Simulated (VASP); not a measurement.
Wanted: the native input for a VASP 6.6.1 run.

| Property | Result |
| --- | --- |
| Task | single point |
| Functional | PBEsol |
| Potentials or basis | VASP PAW PBE potentials, release 64 (Ge_d, Mg) |
| Cutoff | 520 eV |
| k mesh | 7 × 7 × 4 |
| Occupations | fermi-dirac, width 0.05 eV |
| Spin | no spin polarisation |
| Dipole correction | no |
| Further INCAR settings | ALGO = Normal; EDIFF = 1e-06; NBANDS = 39 |

The structure of MgGe2 lies in POSCAR:

```
MgGe2
1.0
    5.5399834600     -1.9050608500      0.0000000000
    5.5029865400      1.7946311500      0.0000000000
   -3.2176250000      0.0321762500      6.0077740000
Ge Mg
4 2
Direct
    0.5292340000      0.5292340000      0.2936210000
    0.4707660000      0.4707660000      0.7063790000
    0.8803900000      0.8803900000      0.9854400000
    0.1196100000      0.1196100000      0.0145600000
    0.8152860000      0.8152860000      0.3492530000
    0.1847140000      0.1847140000      0.6507470000
```

These files were run (other wordings do the same):

INCAR

```
SYSTEM = MgGe2
PREC = Accurate
ENCUT = 520
EDIFF = 1E-6
ISMEAR = -1
SIGMA = 0.05
LREAL = .FALSE.
LASPH = .TRUE.
NELM = 60
ALGO = Normal
ISIF = 2
LWAVE = .FALSE.
LCHARG = .FALSE.
GGA = PS
NBANDS = 39
```

KPOINTS

```
Automatic mesh
0
G
  7 7 4
  0 0 0
```

Potentials or basis: VASP PAW PBE potentials, release 64 (Ge_d, Mg).

Launch:

```bash
$ cat potpaw_PBE.64/Ge_d/POTCAR potpaw_PBE.64/Mg/POTCAR > POTCAR
$ mpirun -np 1 vasp_std > vasp.out
```

It gave:

The pressure is -2.9 GPa and the largest force is 0.185 eV/Å. The band gap on the k mesh is zero (bands 30 and 31 overlap by 1.98 eV).

Caveat: the PAW data sets were made with another functional, which shifts forces and pressure a little.

Run time: 15 min on 1 thread of Intel(R) Xeon(R) 6975P-C (Granite Rapids), with other jobs on the host, peak memory 0.58 GiB.
